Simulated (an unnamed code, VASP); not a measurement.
# Mo4C3 in VASP and in the unnamed code

```
Mo C
1.0
    -0.00210    3.06353    3.06384
     4.26581    0.00061    3.06626
     4.26708    3.06401    0.00256
Mo C
4 3
Cartesian
  1.9013 -0.2178 2.4081
  -0.3056 1.3104 0.8770
  1.7541 2.8464 2.4083
  3.9619 1.3152 0.8785
  1.8279 1.3131 0.8762
  6.0934 4.3771 3.9422
  -0.3042 -0.2202 -0.6582
```

Change from the starting cell: cell x1, atoms moved at random (sigma 0.05 Å) and cell strained at random (1.5 %), then relaxed without symmetry.

Alike in both runs: functional PBE; k mesh 4 × 4 × 4; occupations gaussian, width 0.2 eV; no spin polarisation.

The unnamed code relaxed the structure, and its values are those at the end. VASP's run is a single point on that final structure, the one shown.

|  | VASP | unnamed code |
| --- | --- | --- |
| version | VASP 6.6.1 | unnamed code |
| potentials or method | VASP PAW PBE potentials, release 64 (Mo_sv, C), cutoff 520 eV | scalar-relativistic, plane waves, PAW |
| valence electrons in the cell | 68 | 68 |

|  | VASP | unnamed code | unnamed code less VASP |
| --- | --- | --- | --- |
| gap on the k mesh at the Fermi level (eV) | none | none | - |
| pressure (GPa) | 0.4 | -0.1 | -0.45 |
| rms of the force components (eV/Å) | 0.007 | 0.005 | -0.0021 |

A gap of «none» marks a metal or a gap that the smearing closes.

The k mesh is coarse, so the values compare programs but aren't converged.

Cost of the runs:

- unnamed code: 5.8 min of wall time on 1 thread of an Intel Xeon 6975P-C (Granite Rapids), started by `dft run input.yaml --threads 1 --pin off --max-ram 2560MiB --backend cpu --events-out ev --progress --plain --runs-dir out`.

Each time is that of a single run on a host shared with other jobs, which can slow it. The unnamed code's time covers its whole relaxation, of 35 steps. The unnamed code was a development build. These times show the scale of the cost.
